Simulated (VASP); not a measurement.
Set up this calculation in VASP 6.6.1, as the native input.

| Item | Value |
| --- | --- |
| Task | relaxation of cell and atoms |
| Functional | PBE |
| Potentials or basis | VASP PAW PBE potentials, release 64 (Na_pv, Sr_sv, Sn_d) |
| Cutoff | 600 eV |
| k mesh | 6 × 6 × 6 |
| Occupations | gaussian, width 0.1 eV |
| Spin | no spin polarisation |
| Dipole correction | no |
| Further INCAR settings | ALGO = Fast; EDIFF = 1e-06; IBRION = 2; EDIFFG = -0.01; NSW = 100; ISIF = 3 |

The structure of NaSr2Sn3 lies in POSCAR:

```
NaSr2Sn3
1.0
    3.1760529600      1.8336950300      5.3127708400
   -3.1760529600      1.8336950300      5.3127708400
    0.0000000000     -3.6673900600      5.3127708400
Na Sr Sn
1 2 3
Direct
    0.5000000000      0.5000000000      0.5000000000
    0.1245568100      0.1245568100      0.1245568100
    0.8754431900      0.8754431900      0.8754431900
    0.5000000000      0.5000000000      0.0000000000
    0.5000000000      0.0000000000      0.5000000000
    0.0000000000      0.5000000000      0.5000000000
```

The cell was generated, and may not be a known phase.

One way to write it, as run:

INCAR

```
SYSTEM = NaSr2Sn3
  PREC = Accurate
  ENCUT = 600
  EDIFF = 1E-6
  ISMEAR = 0
  SIGMA = 0.1
  LREAL = .FALSE.
  LASPH = .TRUE.
  NELM = 60
  ALGO = Fast
  ISIF = 3
  LWAVE = .FALSE.
  LCHARG = .FALSE.
  GGA = PE
  IBRION = 2
  NSW = 100
  EDIFFG = -0.01
```

KPOINTS

```
Automatic mesh
0
G
  6 6 6
  0 0 0
```

Potentials or basis: VASP PAW PBE potentials, release 64 (Na_pv, Sr_sv, Sn_d).

Command:

```sh
$ cat potpaw_PBE.64/Na_pv/POTCAR potpaw_PBE.64/Sr_sv/POTCAR potpaw_PBE.64/Sn_d/POTCAR > POTCAR
$ mpirun -np 1 vasp_std > vasp.out
```

It gave:

```
Relaxed volume                        : 30.61 Å³/atom
Relaxed cell                          : a = 6.294 Å, b = 6.294 Å, c = 6.294 Å, α = 61.86°, β = 61.86°, γ = 61.86°
Space group after relaxing (to 0.1 Å) : R-3m (No. 166)
Energy gained by relaxing             : 17.5 meV/atom
Ionic steps                           : 12
Pressure after relaxing               : 0.0 GPa
Band gap on the k mesh                : zero (an odd number of electrons rules out a gap without spin polarisation)
```

Caveat: spin-orbit coupling is left out, which moves the levels of the heavy elements.

Wall time 59 min on 1 thread of Intel(R) Xeon(R) 6975P-C (Granite Rapids) (shared host), peak memory 0.59 GiB.
